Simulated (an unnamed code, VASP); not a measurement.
# ScAl3N4 in VASP and in the unnamed code

```xyz
8
Lattice="-3.2086 0.0000 0.0000 0.0000 5.6038 -0.0022 1.6043 -2.7999 -5.0387" Properties=species:S:1:pos:R:3 pbc="T T T"
Sc    0.0000    1.8614   -0.2031
Al   -1.6043    4.6769   -0.1801
Al   -1.6043    0.9271   -2.7140
Al    0.0000    3.7464   -2.6843
N    -1.6043   -0.9390   -2.9013
N     0.0000    1.8773   -2.9229
N    -1.6043    0.8874   -0.4504
N     0.0000    3.7788   -0.4090
```

Change from the starting cell: polar distortion scaled by 0.40.

Alike in both runs: task single point; functional r2SCAN; k mesh 8 × 6 × 8; no spin polarisation.

|  | VASP | unnamed code |
| --- | --- | --- |
| version | VASP 6.6.1 | unnamed code |
| potentials or method | VASP PAW PBE potentials, release 64 (Sc_sv, Al, N) | scalar-relativistic, plane waves, PAW |
| plane-wave cutoff (eV) | 520 | 500 |
| occupations | gaussian, width 0.01 eV | fixed |
| valence electrons in the cell | 40 | 40 |

|  | VASP | unnamed code | unnamed code less VASP |
| --- | --- | --- | --- |
| gap on the k mesh at the Fermi level (eV) | 3.12 | 3.10 | -0.025 |
| least direct gap on the mesh (eV) | 3.12 | 3.10 | -0.025 |
| pressure (GPa) | 5.2 | 4.9 | -0.30 |
| traceless stress, the component that is largest in VASP (GPa) | -18.39 | -17.89 | +0.500 |
| rms of the force components (eV/Å) | 1.055 | 1.011 | -0.0447 |

VASP's potentials were made for PBE, not for r2SCAN. Atom by atom the forces differ by 0.049 eV/Å (rms over components).

Cost of the runs:

|  | VASP | unnamed code |
| --- | --- | --- |
| wall time | not given | 8 s |
| run on | 1 core | 8 threads |
| processor | virtual AMD Turin | Intel Xeon 6975P-C (Granite Rapids) |
| launch command | `mpirun -np 1 vasp_std > vasp.out` | `dft run input.yaml --threads 8 --pin off --max-ram 22528MiB --backend cpu --events-out ev --progress --plain --runs-dir out` |

Each time is that of a single run on a shared host, so it is rough. A time includes anything else that the run computed. The unnamed code was a development build.
